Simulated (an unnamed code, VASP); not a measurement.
One calculation of PdSO, two programs

Contents of POSCAR:

```
PdSO
1.0
    3.8581936277      0.0000000000      0.0000000000
   -1.9290968139      3.3412936943      0.0000000000
    0.0000000000      0.0000000000     29.5638845584
Pd O S
1 1 1
Direct
    0.3333333333      0.6666666667      0.3020435415
    0.6666666667      0.3333333333      0.3328083315
    0.6666666667      0.3333333333      0.2784245926
```

File INCAR.step1:

```
PREC = Accurate
ENCUT = 520
ISMEAR = -1
SIGMA = 0.02
LREAL = False
LASPH = True
NELM = 100
LDIPOL = True
IDIPOL = 3
DIPOL = 0.5 0.5 0.304
NBANDS = 18
GGA = PE
ALGO = Normal
EDIFF = 1E-4
LWAVE = True
LCHARG = False
```

The input INCAR.step2:

```
PREC = Accurate
ENCUT = 520
EDIFF = 1E-7
ISMEAR = -1
SIGMA = 0.02
LREAL = False
LASPH = True
NELM = 100
ALGO = Normal
ISIF = 2
LWAVE = False
LCHARG = True
LDIPOL = True
IDIPOL = 3
DIPOL = 0.5 0.5 0.304
METAGGA = R2SCAN
LMIXTAU = True
LELF = True
LVHAR = True
LVACPOTAV = True
NBANDS = 18
ISTART = 1
```

The input KPOINTS:

```
Automatic mesh
0
Gamma
  12 12 1
```

Input for the unnamed code:

```yaml
crystal:
  lattice:
    - [3.8581936277, 0.0, 0.0]
    - [-1.9290968139, 3.3412936943, 0.0]
    - [0.0, 0.0, 29.5638845584]
  atoms:
    - { symbol: Pd, position: [0.3333333333, 0.6666666667, 0.3020435415] }
    - { symbol: O, position: [0.6666666667, 0.3333333333, 0.3328083315] }
    - { symbol: S, position: [0.6666666667, 0.3333333333, 0.2784245926] }
  periodic: [true, true, false]
kpoints:
  mp_grid: { grid: [12, 12, 1] }
  band_path:
    path:
      - [0.0, 0.0, 0.0]
      - [0.5, 0.0, 0.0]
      - [0.3333333333, 0.3333333333, 0.0]
      - [0.2, 0.2, 0.0]
    npoints: 1
hamiltonian:
  xc: r2scan
scf:
  occupations: { method: fermi_dirac, width: 0.02 }
  n_extra_bands: 4
output:
  forces: true
  stress: true
  eigenvalues: true
```

Alike in both runs: task single point; functional r2SCAN; k mesh 12 × 12 × 1; occupations fermi-dirac, width 0.02 eV; no spin polarisation.

|  | VASP | unnamed code |
| --- | --- | --- |
| version | VASP 6.6.1 | unnamed code |
| potentials or method | VASP PAW PBE potentials, release 64 (Pd, O, S) | plane waves, PAW |
| plane-wave cutoff (eV) | 520 | 500 |
| valence electrons in the cell | 22 | 30 |

|  | VASP | unnamed code | unnamed code less VASP |
| --- | --- | --- | --- |
| rms of the force components (eV/Å) | 0.030 | 0.001 | -0.0291 |

VASP's potentials were made for PBE, not for r2SCAN. Atom by atom the forces differ by 0.030 eV/Å (rms over components). The functional is the same, so the differences come from potentials, cutoffs and numerics. VASP's potentials hold 22 valence electrons a cell and the unnamed code's 30, so a difference there can come from the potentials and not from the codes.

Run times:

|  | unnamed code | VASP |
| --- | --- | --- |
| wall time | 27 s | not given |
| run on | 2 threads | 1 core |
| processor | Arm Neoverse V1 | Intel Xeon Platinum 8259CL (Skylake/Cascade Lake) |
| launch command | `dft run input.yaml --threads 2 --pin off --max-ram 2764MiB --backend cpu --events-out ev --progress --plain --runs-dir out` | `mpirun -np 1 vasp_std > vasp.out` |

Each run was timed once on a host shared with other jobs, which can slow it. A run may also have computed things that aren't shown. The unnamed code was a development build. These times show the scale of the cost.
